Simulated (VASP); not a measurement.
Here is a VASP 6.6.1 calculation.

The input INCAR:

```
SYSTEM = Sr
  PREC = Accurate
  ENCUT = 520
  EDIFF = 1E-6
  ISMEAR = -1
  SIGMA = 0.1
  LREAL = .FALSE.
  LASPH = .TRUE.
  NELM = 60
  ALGO = Normal
  ISIF = 2
  LWAVE = .FALSE.
  LCHARG = .TRUE.
  LELF = .TRUE.
  LVHAR = .TRUE.
  NBANDS = 22
```

Contents of KPOINTS:

```
Automatic mesh
0
G
  6 6 9
  0 0 0
```

File POSCAR:

```
Sr
1.0
    6.7471557703      0.0000000000      0.0000000000
   -3.3735778852      5.8432083004      0.0000000000
    0.0000000000      0.0000000000      4.0095248134
Sr
3
Direct
    0.0000000000      0.0000000000      0.0000000000
    0.3333333333      0.6666666667      0.5000000000
    0.6666666667      0.3333333333      0.5000000000
```

Potentials or basis: VASP PAW LDA potentials, release 64 (Sr_sv).

Run with:

```console
$ cat potpaw_LDA.64/Sr_sv/POTCAR > POTCAR
$ mpirun -np 1 vasp_std > vasp.out
```

(1) Estimate the band gap on the k mesh.

(2) Predict the pressure.

## Answers

(1) zero (bands 15 and 16 overlap by 0.21 eV).

(2) -0.9 GPa.

The LDA single point behind this (3 atoms in its input) needed 2 min on one MPI rank of Intel Xeon 6975P-C (Granite Rapids). The host was shared with other jobs.
